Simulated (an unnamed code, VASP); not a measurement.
# One calculation of Hf3Si2W, two programs

```
Hf Si W
1.0
    -2.70697    2.70697    2.31371
     2.70697   -2.70697    2.31371
     2.70697    2.70697   -2.31371
Hf Si W
3 2 1
Direct
  0.50000 0.00000 0.50000
  0.00000 0.50000 0.50000
  0.50000 0.50000 0.00000
  0.75000 0.25000 0.50000
  0.25000 0.75000 0.50000
  0.00000 0.00000 0.00000
```

Alike in both runs: task relaxation of cell and atoms; functional PBE; k mesh 6 × 6 × 6; occupations gaussian, width 0.1 eV; no spin polarisation.

|  | VASP | unnamed code |
| --- | --- | --- |
| version | VASP 6.6.1 | unnamed code |
| potentials or method | VASP PAW PBE potentials, release 64 (Hf_pv, Si, W_sv), cutoff 600 eV | scalar-relativistic, plane waves, PAW |
| valence electrons in the cell | 52 | 100 |

The unnamed code gave:

| Item | Value |
| --- | --- |
| gap on the k mesh at the Fermi level, each at its own relaxed structure (eV) | none |
| relaxed volume (Å³/atom) | 25.16 |
| relaxed length of the cell vector where the two differ most in proportion (Å) | 6.396 |

What did VASP give for the same quantities?

gap on the k mesh at the Fermi level, each at its own relaxed structure (eV): none; relaxed volume (Å³/atom): 23.95; relaxed length of the cell vector where the two differ most in proportion (Å): 6.211.

A gap of «none» marks a metal or a gap that the smearing closes. VASP's potentials hold 52 valence electrons a cell and the unnamed code's 100, so a difference there can come from the potentials and not from the codes.

Spin-orbit coupling is off throughout. Noted on VASP's run: the volume moved by over 15 %.

Run times:

|  | VASP | unnamed code |
| --- | --- | --- |
| wall time | not given | 16 min |
| run on | 1 core | 1 thread |
| processor | Intel Xeon 6975P-C (Granite Rapids) | Intel Xeon at 2.5 GHz (Skylake/Cascade Lake) |
| launch command | `mpirun -np 1 vasp_std > vasp.out` | `dft run input.yaml --threads 1 --pin off --max-ram 2560MiB --backend cpu --events-out ev --progress --plain --runs-dir out` |

Each time is that of a single run on a shared host, so it is rough. The unnamed code's time covers its whole relaxation, of 33 steps. The unnamed code was a development build. These times show the scale of the cost.
